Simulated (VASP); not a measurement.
# CdTe (R3m) in VASP: further runs

CdTe is run at these levels: HSE06, r2SCAN; tasks: single point.

Everything below comes from runs of VASP 6.6.1. Logs are shortened: lines on timing, memory, paths and dates and some standing lists are left out, and cuts for length are marked.

**1. The cell of the first run**

It takes space group R3m (No. 160, trigonal). The conventional cell has a = 4.499 Å, b = 4.499 Å, c = 11.640 Å, α = 90.00°, β = 90.00°, γ = 120.00°. Within 3.7 Å of Cd (site symmetry 3m) lie 4 Te at 2.80 to 2.82 Å. Within 3.7 Å of Te (site symmetry 3m) lie 4 Cd at 2.80 to 2.82 Å.

**2. Single point, HSE06 (epitaxial 111 strain -3.0%)**

POSCAR

```
CdTe
1.0
    0.1190431364      3.3005995990      3.3005995990
    3.3005995990      0.1190431364      3.3005995990
    3.3005995990      3.3005995990      0.1190431364
Cd Te
1 1
Direct
    0.0037127859      0.0037127859      0.0037127859
    0.2462872141      0.2462872141      0.2462872141
```

INCAR.step1

```
ALGO = Normal
EDIFF = 1E-5
ENCUT = 520
GGA = PE
ISIF = 2
ISMEAR = 0
LASPH = T
LCHARG = F
LREAL = F
LWAVE = T
NBANDS = 16
NELM = 60
PREC = Accurate
SIGMA = 0.01
```

INCAR.step2

```
ALGO = Normal
EDIFF = 1E-6
ENCUT = 520
GGA = PE
HFSCREEN = 0.2079
ISIF = 2
ISMEAR = 0
ISTART = 1
LASPH = T
LCHARG = F
LHFCALC = T
LREAL = F
LWAVE = F
NBANDS = 16
NELM = 60
PREC = Accurate
PRECFOCK = Normal
SIGMA = 0.01
```

KPOINTS

```
k-points
0
Gamma
  4 4 4
```

Potentials or basis: VASP PAW PBE potentials, release 64 (Cd, Te).

Started as:

```sh
cat potpaw_PBE.64/Cd/POTCAR potpaw_PBE.64/Te/POTCAR > POTCAR
cp INCAR.step1 INCAR
mpirun -np 1 vasp_std > vasp.out
cp INCAR.step2 INCAR
mpirun -np 1 vasp_std > vasp.out
```

OUTCAR:

```text
EDIFF = 1E-6
   ENCUT = 520
   GGA = PE
   HFSCREEN = 0.2079
   ISIF = 2
   ISMEAR = 0
   ISTART = 1
   LASPH = T
   LHFCALC = T
   LREAL = F
   NELM = 60
   PREC = Accurate
   PRECFOCK = Normal

 ion  position               nearest neighbor table
   1  0.004  0.004  0.004-   2 2.80   2 2.80   2 2.80   2 2.82
   2  0.246  0.246  0.246-   1 2.80   1 2.80   1 2.80   1 2.82

  LATTYP: Found a trigonal (rhomboedric) cell.
 ALAT       =     4.6692704670
 COS(alpha) =     0.5357186830

  Lattice vectors:

 A1 = (   0.1190431364,   3.3005995990,   3.3005995990)
 A2 = (   3.3005995990,   0.1190431364,   3.3005995990)
 A3 = (   3.3005995990,   3.3005995990,   0.1190431364)

Analysis of symmetry for initial positions (statically):
=====================================================================
 Subroutine PRICEL returns:
 Original cell was already a primitive cell.

 Routine SETGRP: Setting up the symmetry group for a
 trigonal (rhombohedral) supercell.

 Subroutine GETGRP returns: Found  6 space group operations
 (whereof  6 operations were pure point group operations)
 out of a pool of 12 trial point group operations.

The static configuration has the point symmetry C_3v.

Analysis of symmetry for dynamics (positions and initial velocities):
=====================================================================
 Subroutine PRICEL returns:
 Original cell was already a primitive cell.

 Routine SETGRP: Setting up the symmetry group for a
 trigonal (rhombohedral) supercell.

 Subroutine GETGRP returns: Found  6 space group operations
 (whereof  6 operations were pure point group operations)
 out of a pool of 12 trial point group operations.

The dynamic configuration has the point symmetry C_3v.

 Subroutine INISYM returns: Found  6 space group operations
 (whereof  6 operations are pure point group operations),
 and found     1 'primitive' translations

----------------------------------------------------------------------------------------

                                     Primitive cell

  volume of cell :      68.0243

  direct lattice vectors                    reciprocal lattice vectors
     0.119043136  3.300599599  3.300599599    -0.159939659  0.154371909  0.154371909
     3.300599599  0.119043136  3.300599599     0.154371909 -0.159939659  0.154371909
     3.300599599  3.300599599  0.119043136     0.154371909  0.154371909 -0.159939659

  length of vectors
     4.669270467  4.669270467  4.669270467     0.270632716  0.270632716  0.270632716

  position of ions in fractional coordinates (direct lattice)
     0.003712786  0.003712786  0.003712786
     0.246287214  0.246287214  0.246287214

  ion indices of the primitive-cell ions
   primitive index   ion index
                 1           1
                 2           2

----------------------------------------------------------------------------------------

 KPOINTS: k-points

Automatic generation of k-mesh.
 Grid dimensions read from file:
 generate k-points for:    4    4    4

 Generating k-lattice:

  Cartesian coordinates                     Fractional coordinates (reciprocal lattice)
    -0.039984915  0.038592977  0.038592977     0.250000000  0.000000000 -0.000000000
     0.038592977 -0.039984915  0.038592977     0.000000000  0.250000000 -0.000000000
     0.038592977  0.038592977 -0.039984915     0.000000000  0.000000000  0.250000000

  Length of vectors
     0.067658179  0.067658179  0.067658179

  Shift w.r.t. Gamma in fractional coordinates (k-lattice)
     0.000000000  0.000000000  0.000000000

 Subroutine IBZKPT returns following result:
 ===========================================

 Found     13 irreducible k-points:

 Following reciprocal coordinates:
            Coordinates               Weight
  0.000000  0.000000  0.000000      1.000000
  0.250000  0.000000  0.000000      6.000000
  0.500000  0.000000  0.000000      3.000000
  0.250000  0.250000  0.000000      6.000000
  0.500000  0.250000  0.000000     12.000000
 -0.250000  0.250000  0.000000      6.000000
  0.500000  0.500000  0.000000      3.000000
  0.250000  0.250000  0.250000      2.000000
  0.500000  0.250000  0.250000      6.000000
 -0.250000  0.250000  0.250000      6.000000
  0.500000  0.500000  0.250000      6.000000
 -0.250000  0.500000  0.250000      6.000000
  0.500000  0.500000  0.500000      1.000000
   k-points           NKPTS =     13   k-points in BZ     NKDIM =     64   number of bands    NBANDS=     16
   number of dos      NEDOS =    301   number of ions     NIONS =      2
   total plane-waves  NPLWV =  46656
   dimension x,y,z NGX =    36 NGY =   36 NGZ =   36
   dimension x,y,z NGXF=    72 NGYF=   72 NGZF=   72
   ions per type =               1   1
   NGX,Y,Z   is equivalent  to a cutoff of  12.82, 12.82, 12.82 a.u.
   NGXF,Y,Z  is equivalent  to a cutoff of  25.64, 25.64, 25.64 a.u.
 SYSTEM =  unknown system
   PREC   = accura    normal or accurate (medium, high low for compatibility)
   ISTART =      1    job   : 0-new  1-cont  2-samecut
   ICHARG =      0    charge: 1-file 2-atom 10-const
   ISPIN  =      1    spin polarized calculation?
   LNONCOLLINEAR =      F non collinear calculations
   LSORBIT =      F    spin-orbit coupling
   LASPH  =      T    aspherical Exc in radial PAW
   ENCUT  =  520.0 eV  38.22 Ry    6.18 a.u.   8.68  8.68  8.68*2*pi/ulx,y,z
   NELM   =     60;   NELMIN=  2; NELMDL=  0     # of ELM steps
   EDIFF  = 0.1E-05   stopping-criterion for ELM
   LREAL  =      F    real-space projection
   EDIFFG = 0.1E-04   stopping-criterion for IOM
   NSW    =      0    number of steps for IOM
   IBRION =     -1    ionic relax: 0-MD 1-quasi-New 2-CG
   NFREE  =      0    steps in history (QN), initial steepest desc. (CG)
   ISIF   =      2    stress and relaxation
   ISYM   =      3    0-nonsym 1-usesym 2-fastsym
   POTIM  = 0.5000    time-step for ionic-motion
   TEBEG  =    0.0;   TEEND  =   0.0 temperature during run
   PSTRESS=    0.0 pullay stress
   NELECT =      18.0000    total number of electrons
   NUPDOWN=      -1.0000    fix difference up-down
   EMIN   =  10.00;   EMAX   =-10.00  energy-range for DOS
   EFERMI =   0.00;   METHOD = LEGACY
   ISMEAR =     0;   SIGMA  =   0.01  broadening in eV -4-tet -1-fermi 0-gaus
   EFERMI_NEDOS =   21; number of points for ismear=-14 and -15
   IALGO  =     38    algorithm
   IMIX   =      1    mixing-type and parameters
     AMIX     =   0.40;   BMIX     =  1.00
     AMIX_MAG =   1.60;   BMIX_MAG =  1.00
  volume/ion in A,a.u.               =      34.01       229.53
  Fermi-wavevector in a.u.,A,eV,Ry     =   1.051020  1.986140 15.029578  1.104643
  Thomas-Fermi vector in A             =   2.186046
   LORBIT       =      0    0 simple, 1 ext, 2 COOP (PROOUT), +10 PAW based schemes
   GGA     = PE    functional components
   LHFCALC =     T    Hartree Fock is set to
   PRECFOCK=normal    Normal, Fast or Accurate (Low or Medium for compatibility)
   ENCUT4O =  -1.0   cutoff for four orbital integrals eV
   NKREDX  =     1    reduce k-point grid by
   NKREDY  =     1    reduce k-point grid by
   NKREDZ  =     1    reduce k-point grid by
   AEXX    =    0.2500 exact exchange contribution
   HFSCREEN=    0.2079 screening length (either q_TF or 0.3 A-1)
   HFSCREENC=   0.2079 screening length for correlation (either q_TF or 0.3 A-1)
   ENCUTFOCK=  -1.0 apply spherical cutoff to Coloumb kernel
   IVDW    =     0    specifies the selected vdW correction
   LEPSILON=     F    determine dielectric tensor
   LRPA    =     F    only Hartree local field effects (RPA)
 non-spin polarized calculation
 Gauss-broadening in eV      SIGMA  =   0.01
  energy-cutoff  :      520.00
  volume of cell :       68.02
 maximum number of plane-waves:      1875
 NGX is ok and might be reduce to    36
  NGX = 28; NGY = 28; NGZ = 28

 number of electron      18.0000002 magnetization

 Free energy of the ion-electron system (eV)
  ---------------------------------------------------
  ext. energy  EPLUGINS =         0.00000000
  ---------------------------------------------------
  free energy    TOTEN  =        -5.95984841 eV

  energy without entropy =       -5.95984841  energy(sigma->0) =       -5.95984841

 E-fermi :   2.0526     XC(G=0):  -7.1637

 val. band max:        1.9655803296   @ k =   0.0000   0.0000   0.0000
 cond. band min:       3.3723359578   @ k =   0.0000   0.0000   0.0000
 fundamental gap:      1.4067556282
 Fermi energy:         2.0525775756

 k-point     1 :       0.0000    0.0000    0.0000
  band No.  band energies     occupation
      1     -10.2709      2.00000
      2      -7.7523      2.00000
      3      -7.7427      2.00000
      4      -7.7427      2.00000
      5      -7.4863      2.00000
      6      -7.4863      2.00000
[... 8 lines left out ...]
     15      12.1956      0.00000
     16      12.1956      0.00000

 k-point     2 :       0.2500    0.0000    0.0000
  band No.  band energies     occupation
      1     -10.0619      2.00000
      2      -7.7150      2.00000
      3      -7.7100      2.00000
      4      -7.5016      2.00000
      5      -7.4841      2.00000
      6      -7.4836      2.00000
[... 8 lines left out ...]
     15      11.0979      0.00000
     16      11.4504      0.00000

 k-point     3 :       0.5000    0.0000    0.0000
  band No.  band energies     occupation
      1      -9.8728      2.00000
      2      -7.6865      2.00000
      3      -7.6835      2.00000
      4      -7.4847      2.00000
      5      -7.4703      2.00000
      6      -7.0077      2.00000
[... 8 lines left out ...]
     15      12.6945      0.00000
     16      13.7860      0.00000

 k-point     4 :       0.2500    0.2500    0.0000
  band No.  band energies     occupation
      1     -10.0021      2.00000
      2      -7.6727      2.00000
      3      -7.6718      2.00000
      4      -7.5625      2.00000
      5      -7.4716      2.00000
      6      -7.4199      2.00000
[... 8 lines left out ...]
     15      12.7647      0.00000
     16      13.6155      0.00000
[... 115 lines left out ...]
 k-point    11 :       0.5000    0.5000    0.2500
  band No.  band energies     occupation
      1      -9.8343      2.00000
      2      -7.6446      2.00000
      3      -7.6354      2.00000
      4      -7.5261      2.00000
      5      -7.4738      2.00000
      6      -7.0129      2.00000
[... 8 lines left out ...]
     15      13.2632      0.00000
     16      14.1003      0.00000

 k-point    12 :      -0.2500    0.5000    0.2500
  band No.  band energies     occupation
      1      -9.7717      2.00000
      2      -7.6338      2.00000
      3      -7.6135      2.00000
      4      -7.5163      2.00000
      5      -7.4842      2.00000
      6      -6.7726      2.00000
[... 8 lines left out ...]
     15      13.7968      0.00000
     16      14.3309      0.00000

 k-point    13 :       0.5000    0.5000    0.5000
  band No.  band energies     occupation
      1      -9.9001      2.00000
      2      -7.6828      2.00000
      3      -7.6828      2.00000
      4      -7.4821      2.00000
      5      -7.4821      2.00000
      6      -7.1218      2.00000
[... 8 lines left out ...]
     15      13.1586      0.00000
     16      13.1586      0.00000

------------------------ aborting loop because EDIFF is reached ----------------------------------------

  FORCE on cell =-STRESS in cart. coord.  units (eV):
  Direction    XX          YY          ZZ          XY          YZ          ZX
  --------------------------------------------------------------------------------------
  -------------------------------------------------------------------------------------
  Total        0.7480005      0.7480005      0.7480005     -0.3227371     -0.3227371     -0.3227371
  in kB       17.6176614     17.6176614     17.6176614     -7.6014285     -7.6014285     -7.6014285
  external PRESSURE =      17.6176614 kB  Pullay stress =       0.0000000 kB

 VOLUME and BASIS-vectors are now :
 -----------------------------------------------------------------------------
  energy-cutoff  :      520.00
  volume of cell :       68.02
      direct lattice vectors                 reciprocal lattice vectors
     0.119043136  3.300599599  3.300599599    -0.159939659  0.154371909  0.154371909
     3.300599599  0.119043136  3.300599599     0.154371909 -0.159939659  0.154371909
     3.300599599  3.300599599  0.119043136     0.154371909  0.154371909 -0.159939659

 POSITION                                       TOTAL-FORCE (eV/Angst)
 -----------------------------------------------------------------------------------
      0.02495      0.02495      0.02495        -0.008671     -0.008671     -0.008671
      1.65511      1.65511      1.65511         0.008671      0.008671      0.008671
 -----------------------------------------------------------------------------------
    total drift:                               -0.000143     -0.000170     -0.000155

  FREE ENERGIE OF THE ION-ELECTRON SYSTEM (eV)
  ---------------------------------------------------
  free  energy   TOTEN  =        -5.9598484105 eV

  energy  without entropy=       -5.9598484105  energy(sigma->0) =       -5.95984841
```

Wall time 8.1 min (1 thread of AMD EPYC 9R45 (Zen 5), shared host); peak memory 0.3 GiB.

Results:

| Item | Value |
| --- | --- |
| Free energy | -5.9598 eV |
| Pressure | 1.8 GPa |
| Largest force | 0.015 eV/Å |
| Band gap on the k mesh | 1.41 eV |

Forces in eV/Å, atoms in the order of the input:
```
Cd  -0.009 -0.009 -0.009
Te   0.009  0.009  0.009
```

Stress tensor (GPa, compression positive):
```
 1.76 -0.76 -0.76
-0.76  1.76 -0.76
-0.76 -0.76  1.76
```

Caveat: the k points lie up to 0.43 Å⁻¹ apart; the cell differs from its parent crystal (epitaxial 111 strain -3.0%); the PAW data sets were made with another functional, which shifts forces and pressure a little; spin-orbit coupling is left out, which moves the levels of the heavy elements.

(Continued in part 2 of 2.)
